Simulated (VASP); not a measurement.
# Sr (P6/mmm) in VASP: a series of runs

Sr is run at these levels: PBE; tasks: relaxation of shape and atoms at fixed volume, relaxation of cell and atoms, single point.

Everything below comes from runs of VASP 6.6.1. Logs are shortened: lines on timing, memory, paths and dates and some standing lists are left out, and cuts for length are marked.

## 1. The cell of the first run

It takes space group P6/mmm (No. 191, hexagonal). The conventional cell has a = 3.442 Å, b = 3.442 Å, c = 3.217 Å, α = 90.00°, β = 90.00°, γ = 120.00°. Within 4.2 Å of Sr (site symmetry 6/mmm) lie 8 Sr at 3.22 to 3.44 Å.

This isn't the form of Sr at room conditions, which is fcc.

## 2. Relaxation of shape and atoms at fixed volume, PBE

INCAR reads:

```
SYSTEM = Sr
ALGO = Normal
EDIFF = 1E-7
EDIFFG = -0.005
ENCUT = 500
GGA = PE
GGA_COMPAT = .False.
IBRION = 2
ISIF = 4
ISMEAR = -1
LASPH = .True.
LCHARG = .False.
LREAL = .False.
LWAVE = .False.
NELM = 120
NELMIN = 4
NSW = 50
PREC = Accurate
SIGMA = 0.05
```

KPOINTS reads:

```
k-points
0
Gamma
  11 11 10
  0 0 0
```

POSCAR reads:

```
Sr
1.0
    3.4417198248      0.0000000000      0.0000000000
   -1.7208599124      2.9806168010      0.0000000000
    0.0000000000      0.0000000000      3.2171795178
Sr
1
Direct
    0.0000000000      0.0000000000      0.0000000000
```

Potentials or basis: VASP PAW PBE potentials, release 64 (Sr_sv).

The run is started by

```
$ cat potpaw_PBE.64/Sr_sv/POTCAR > POTCAR
$ mpirun -np 1 vasp_std > vasp.out
```

OUTCAR:

```text
SYSTEM = Sr
   EDIFF = 1E-7
   EDIFFG = -0.005
   ENCUT = 500
   GGA = PE
   IBRION = 2
   ISIF = 4
   ISMEAR = -1
   LASPH = .True.
   LREAL = .False.
   NELM = 120
   NELMIN = 4
   NSW = 50
   PREC = Accurate

 ion  position               nearest neighbor table
   1  0.000  0.000  0.000-

  LATTYP: Found a hexagonal cell.
 ALAT       =     3.4417198248
 C/A-ratio  =     0.9347592720

  Lattice vectors:

 A1 = (   3.4417198248,   0.0000000000,   0.0000000000)
 A2 = (  -1.7208599124,   2.9806168010,   0.0000000000)
 A3 = (   0.0000000000,   0.0000000000,   3.2171795178)

Analysis of symmetry for initial positions (statically):
=====================================================================
 Subroutine PRICEL returns:
 Original cell was already a primitive cell.

 Routine SETGRP: Setting up the symmetry group for a
 hexagonal supercell.

 Subroutine GETGRP returns: Found 24 space group operations
 (whereof 24 operations were pure point group operations)
 out of a pool of 24 trial point group operations.

The static configuration has the point symmetry D_6h.

Analysis of symmetry for dynamics (positions and initial velocities):
=====================================================================
 Subroutine PRICEL returns:
 Original cell was already a primitive cell.

 Routine SETGRP: Setting up the symmetry group for a
 hexagonal supercell.

 Subroutine GETGRP returns: Found 24 space group operations
 (whereof 24 operations were pure point group operations)
 out of a pool of 24 trial point group operations.

The dynamic configuration has the point symmetry D_6h.

 Subroutine INISYM returns: Found 24 space group operations
 (whereof 24 operations are pure point group operations),
 and found     1 'primitive' translations

----------------------------------------------------------------------------------------

                                     Primitive cell

  volume of cell :      33.0033

  direct lattice vectors                    reciprocal lattice vectors
     3.441719825  0.000000000  0.000000000     0.290552413  0.167750514  0.000000000
    -1.720859912  2.980616801  0.000000000     0.000000000  0.335501028  0.000000000
     0.000000000  0.000000000  3.217179518     0.000000000  0.000000000  0.310831271

  length of vectors
     3.441719825  3.441719825  3.217179518     0.335501028  0.335501028  0.310831271

[... 87 lines left out ...]
   TEBEG  =    0.0;   TEEND  =   0.0 temperature during run
   PSTRESS=    0.0 pullay stress
   NELECT =      10.0000    total number of electrons
   NUPDOWN=      -1.0000    fix difference up-down
   EMIN   =  10.00;   EMAX   =-10.00  energy-range for DOS
   EFERMI =   0.00;   METHOD = LEGACY
   ISMEAR =    -1;   SIGMA  =   0.05  broadening in eV -4-tet -1-fermi 0-gaus
   EFERMI_NEDOS =   21; number of points for ismear=-14 and -15
   IALGO  =     38    algorithm
   IMIX   =      4    mixing-type and parameters
     AMIX     =   0.40;   BMIX     =  1.00
     AMIX_MAG =   1.60;   BMIX_MAG =  1.00
  volume/ion in A,a.u.               =      33.00       222.72
  Fermi-wavevector in a.u.,A,eV,Ry     =   1.099569  2.077884 16.450153  1.209052
  Thomas-Fermi vector in A             =   2.235966
   LORBIT       =      0    0 simple, 1 ext, 2 COOP (PROOUT), +10 PAW based schemes
   GGA     = PE    functional components
   LHFCALC =     F    Hartree Fock is set to
   AEXX    =    0.0000 exact exchange contribution
   IVDW    =     0    specifies the selected vdW correction
   LEPSILON=     F    determine dielectric tensor
   LRPA    =     F    only Hartree local field effects (RPA)
 conjugate gradient relaxation of ions
 non-spin polarized calculation
  energy-cutoff  :      500.00
  volume of cell :       33.00
 maximum number of plane-waves:       857
 NGX is ok and might be reduce to    28

--------------------------------------- Ionic step        1  -------------------------------------------

 number of electron      10.0000000 magnetization

 Free energy of the ion-electron system (eV)
  ---------------------------------------------------
  ext. energy  EPLUGINS =         0.00000000
  ---------------------------------------------------
  free energy    TOTEN  =        -0.87382419 eV

  energy without entropy =       -0.86956338  energy(sigma->0) =       -0.87169378

------------------------ aborting loop because EDIFF is reached ----------------------------------------

  FORCE on cell =-STRESS in cart. coord.  units (eV):
  Direction    XX          YY          ZZ          XY          YZ          ZX
  --------------------------------------------------------------------------------------
  -------------------------------------------------------------------------------------
  Total        2.5920888      2.5920888      2.0003047     -0.0000000     -0.0000000      0.0000000
  in kB      125.8355938    125.8355938     97.1068298     -0.0000000     -0.0000000      0.0000000
  external PRESSURE =     116.2593391 kB  Pullay stress =       0.0000000 kB
[... 57 lines left out ...]
--------------------------------------- Ionic step        3  -------------------------------------------

 number of electron      10.0000000 magnetization

 Free energy of the ion-electron system (eV)
  ---------------------------------------------------
  ext. energy  EPLUGINS =         0.00000000
  ---------------------------------------------------
  free energy    TOTEN  =        -0.87831547 eV

  energy without entropy =       -0.87421411  energy(sigma->0) =       -0.87626479

 E-fermi :   3.6702     XC(G=0):  -9.0880

 val. band max:        3.6523746714   @ k =   0.1818  -0.0000   0.5000
 cond. band min:       3.6748085761   @ k =   0.0909   0.0909   0.5000
 fundamental gap:      0.0224339047
 Fermi energy:         3.6702202962

 k-point     1 :       0.0000    0.0000    0.0000
  band No.  band energies     occupation
      1     -32.5076      2.00000
      2     -14.0275      2.00000
      3     -14.0275      2.00000
      4     -13.8529      2.00000
      5      -0.3976      2.00000
      6       4.1112      0.00030
      7       6.4069      0.00000
      8       6.4069      0.00000
      9      11.3464      0.00000
[... 265 lines left out ...]
 k-point    24 :       0.1818    0.0909    0.1000
  band No.  band energies     occupation
      1     -32.4296      2.00000
      2     -14.5237      2.00000
      3     -14.1492      2.00000
      4     -13.9464      2.00000
      5       1.1652      2.00000
      6       4.7416      0.00000
      7       5.0915      0.00000
      8       7.8840      0.00000
      9       8.9643      0.00000

 [... further k-points ...]
[... 5 lines left out ...]
  --------------------------------------------------------------------------------------
  -------------------------------------------------------------------------------------
  Total        2.3898604      2.3898604      2.3893932      0.0000000     -0.0000000      0.0000000
  in kB      116.0182113    116.0182113    115.9955297      0.0000000     -0.0000000      0.0000000
  external PRESSURE =     116.0106508 kB  Pullay stress =       0.0000000 kB
[... 16 lines left out ...]
  FREE ENERGIE OF THE ION-ELECTRON SYSTEM (eV)
  ---------------------------------------------------
  free  energy   TOTEN  =        -0.8783154671 eV

  energy  without entropy=       -0.8742141050  energy(sigma->0) =       -0.87626479

 reached required accuracy - stopping structural energy minimisation
```

OSZICAR:

```text
N       E                     dE             d eps       ncg     rms          rms(c)
DAV:   1     0.348165207663E+02    0.34817E+02   -0.53509E+03  1736   0.101E+03
DAV:   2     0.114719162917E+00   -0.34702E+02   -0.34197E+02  2096   0.170E+02
[... 22 lines left out ...]
DAV:   1    -0.879819742054E+00   -0.18080E-02   -0.88760E-02  1728   0.251E+00    0.197E-01
DAV:   2    -0.878727893517E+00    0.10918E-02   -0.14262E-03  2006   0.269E-01    0.971E-02
DAV:   3    -0.878313193969E+00    0.41470E-03   -0.11462E-03  1908   0.230E-01    0.632E-02
DAV:   4    -0.878315356111E+00   -0.21621E-05   -0.79870E-06  2162   0.266E-02    0.169E-02
DAV:   5    -0.878315456549E+00   -0.10044E-06   -0.17149E-06  2036   0.100E-02    0.231E-03
DAV:   6    -0.878315467112E+00   -0.10563E-07   -0.32103E-08  1312   0.127E-03
   3 F= -.87831547E+00 E0= -.87626479E+00  d E =-.449127E-02
```

Run time: 62 s. Hardware: 1 thread of Intel Xeon 8481C, shared host; peak memory 0.17 GiB.

What came out:

```
Free energy               : -0.8783 eV
Energy gained by relaxing : 4.5 meV/atom
Ionic steps               : 3
Pressure after relaxing   : 11.6 GPa
Band gap on the k mesh    : zero (bands 5 and 6 overlap by 0.51 eV)
```

Step by step:
```
step  energy change (eV)  largest force (eV/Å)  pressure (GPa)  volume (Å³)
   1              0.0000                0.0000           11.63        33.00
   2             -0.0042                0.0000           11.59        33.00
   3             -0.0045                0.0000           11.60        33.00
```

Final structure:
```yaml
crystal:
  lattice:
    - [3.46795, 0.00000, 0.00000]
    - [-1.73398, 3.00334, 0.00000]
    - [0.00000, 0.00000, 3.16869]
  atoms:
    - { symbol: Sr, position: [0.00000, 0.00000, 0.00000] }
```

## 3. Relaxation of cell and atoms, PBE

This run uses another cell than the first one, of 57.24 Å³/atom.

INCAR reads:

```
ALGO = Normal
EDIFF = 1E-7
EDIFFG = -0.005
ENCUT = 500
GGA = PE
GGA_COMPAT = F
IBRION = 2
ISIF = 3
ISMEAR = -1
LASPH = T
LCHARG = F
LREAL = F
LWAVE = F
NELM = 120
NELMIN = 4
NSW = 60
PREC = Accurate
SIGMA = 0.05
```

KPOINTS reads:

```
k-points
0
Gamma
  11 11 10
```

POSCAR reads:

```
Sr
1.0
    4.1274747622      0.0000000000      0.0000000000
   -2.0637373811      3.5744979975      0.0000000000
    0.0000000000      0.0000000000      3.8798262764
Sr
1
Direct
    0.0000000000      0.0000000000      0.0000000000
```

Potentials or basis: VASP PAW PBE potentials, release 64 (Sr_sv).

The run is started by

```
$ cat potpaw_PBE.64/Sr_sv/POTCAR > POTCAR
$ mpirun -np 1 vasp_std > vasp.out
```

OUTCAR:

```text
EDIFF = 1E-7
   EDIFFG = -0.005
   ENCUT = 500
   GGA = PE
   IBRION = 2
   ISIF = 3
   ISMEAR = -1
   LASPH = T
   LREAL = F
   NELM = 120
   NELMIN = 4
   NSW = 60
   PREC = Accurate

 ion  position               nearest neighbor table
   1  0.000  0.000  0.000-

  LATTYP: Found a hexagonal cell.
 ALAT       =     4.1274747622
 C/A-ratio  =     0.9400000000

  Lattice vectors:

 A1 = (   4.1274747622,   0.0000000000,   0.0000000000)
 A2 = (  -2.0637373811,   3.5744979975,   0.0000000000)
 A3 = (   0.0000000000,   0.0000000000,   3.8798262764)

Analysis of symmetry for initial positions (statically):
=====================================================================
 Subroutine PRICEL returns:
 Original cell was already a primitive cell.

 Routine SETGRP: Setting up the symmetry group for a
 hexagonal supercell.

 Subroutine GETGRP returns: Found 24 space group operations
 (whereof 24 operations were pure point group operations)
 out of a pool of 24 trial point group operations.

The static configuration has the point symmetry D_6h.

Analysis of symmetry for dynamics (positions and initial velocities):
=====================================================================
 Subroutine PRICEL returns:
 Original cell was already a primitive cell.

 Routine SETGRP: Setting up the symmetry group for a
 hexagonal supercell.

 Subroutine GETGRP returns: Found 24 space group operations
 (whereof 24 operations were pure point group operations)
 out of a pool of 24 trial point group operations.

The dynamic configuration has the point symmetry D_6h.

 Subroutine INISYM returns: Found 24 space group operations
 (whereof 24 operations are pure point group operations),
 and found     1 'primitive' translations

----------------------------------------------------------------------------------------
[... 119 lines left out ...]
   IVDW    =     0    specifies the selected vdW correction
   LEPSILON=     F    determine dielectric tensor
   LRPA    =     F    only Hartree local field effects (RPA)
 conjugate gradient relaxation of ions
 non-spin polarized calculation
  energy-cutoff  :      500.00
  volume of cell :       57.24
 maximum number of plane-waves:      1469
 NGX is ok and might be reduce to    30

--------------------------------------- Ionic step        1  -------------------------------------------

 number of electron      10.0000000 magnetization

 Free energy of the ion-electron system (eV)
  ---------------------------------------------------
  ext. energy  EPLUGINS =         0.00000000
  ---------------------------------------------------
  free energy    TOTEN  =        -1.41956192 eV

  energy without entropy =       -1.40942688  energy(sigma->0) =       -1.41449440

------------------------ aborting loop because EDIFF is reached ----------------------------------------

  FORCE on cell =-STRESS in cart. coord.  units (eV):
  Direction    XX          YY          ZZ          XY          YZ          ZX
  --------------------------------------------------------------------------------------
  -------------------------------------------------------------------------------------
  Total       -0.0973733     -0.0973733     -0.1497468     -0.0000000      0.0000000      0.0000000
  in kB       -2.7254541     -2.7254541     -4.1913735     -0.0000000      0.0000000      0.0000000
  external PRESSURE =      -3.2140939 kB  Pullay stress =       0.0000000 kB
[... 127 lines left out ...]
--------------------------------------- Ionic step        5  -------------------------------------------

 number of electron      10.0000000 magnetization

 Free energy of the ion-electron system (eV)
  ---------------------------------------------------
  ext. energy  EPLUGINS =         0.00000000
  ---------------------------------------------------
  free energy    TOTEN  =        -1.42185192 eV

  energy without entropy =       -1.41313914  energy(sigma->0) =       -1.41749553

 E-fermi :   1.4860     XC(G=0):  -7.3338

 val. band max:        1.4789655274   @ k =   0.4545   0.0909   0.2000
 cond. band min:       1.4875481983   @ k =   0.4545   0.0909   0.3000
 fundamental gap:      0.0085826709
 Fermi energy:         1.4859671861

 k-point     1 :       0.0000    0.0000    0.0000
  band No.  band energies     occupation
      1     -35.2192      2.00000
      2     -17.0929      2.00000
      3     -17.0929      2.00000
      4     -17.0634      2.00000
      5      -2.0339      2.00000
      6       2.2913      0.00000
      7       3.8434      0.00000
      8       3.8434      0.00000
      9       6.5914      0.00000
[... 265 lines left out ...]
 k-point    24 :       0.1818    0.0909    0.1000
  band No.  band energies     occupation
      1     -35.2093      2.00000
      2     -17.1978      2.00000
      3     -17.1204      2.00000
      4     -17.0804      2.00000
      5      -1.0465      2.00000
      6       2.6582      0.00000
      7       2.7811      0.00000
      8       4.6488      0.00000
      9       5.2084      0.00000

 [... further k-points ...]
[... 5 lines left out ...]
  --------------------------------------------------------------------------------------
  -------------------------------------------------------------------------------------
  Total        0.0003946      0.0003946     -0.0005759      0.0000000      0.0000000      0.0000000
  in kB        0.0114711      0.0114711     -0.0167397      0.0000000      0.0000000      0.0000000
  external PRESSURE =       0.0020675 kB  Pullay stress =       0.0000000 kB
[... 16 lines left out ...]
  FREE ENERGIE OF THE ION-ELECTRON SYSTEM (eV)
  ---------------------------------------------------
  free  energy   TOTEN  =        -1.4218519158 eV

  energy  without entropy=       -1.4131391375  energy(sigma->0) =       -1.41749553

 reached required accuracy - stopping structural energy minimisation
```

It took 46 s on 1 thread of Intel Xeon 8481C, shared host; peak memory 0.2 GiB.

What came out:

```
Free energy                           : -1.4219 eV
Relaxed volume                        : 55.12 Å³/atom
Relaxed cell                          : a = 4.083 Å, b = 4.083 Å, c = 3.819 Å, α = 90.00°, β = 90.00°, γ = 120.00°
Space group after relaxing (to 0.1 Å) : P6/mmm (No. 191)
Energy gained by relaxing             : 2.3 meV/atom
Ionic steps                           : 5
Pressure after relaxing               : 0.0 GPa
Band gap on the k mesh                : zero (bands 5 and 6 overlap by 0.50 eV)
```

The path:
| step | energy change (eV) | largest force (eV/Å) | pressure (GPa) | volume (Å³) |
| --- | --- | --- | --- | --- |
| 1 | 0.0000 | 0.0000 | -0.32 | 57.24 |
| 2 | -0.0016 | 0.0000 | -0.19 | 56.30 |
| 3 | -0.0023 | 0.0000 | -0.02 | 55.21 |
| 4 | -0.0023 | 0.0000 | 0.00 | 55.14 |
| 5 | -0.0023 | 0.0000 | 0.00 | 55.12 |

Final structure:
```yaml
crystal:
  lattice:
    - [4.08259, 0.00000, 0.00000]
    - [-2.04130, 3.53563, 0.00000]
    - [0.00000, 0.00000, 3.81862]
  atoms:
    - { symbol: Sr, position: [0.00000, 0.00000, 0.00000] }
```

Levels at points of the mesh, in eV from the Fermi level:
```tsv
k point	band 1	band 2	band 3	band 4	band 5	band 6	band 7	band 8	band 9
(0.00, 0.00, 0.00)	-36.71	-18.58	-18.58	-18.55	-3.52	0.81	2.36	2.36	5.11
(0.00, 0.00, 0.50)	-36.69	-18.85	-18.55	-18.55	-1.34	-0.22	2.86	2.86	3.34
```

[end of part 1 of 2]

The gap in the log of VASP goes by the Fermi energy; the results here count the filled bands.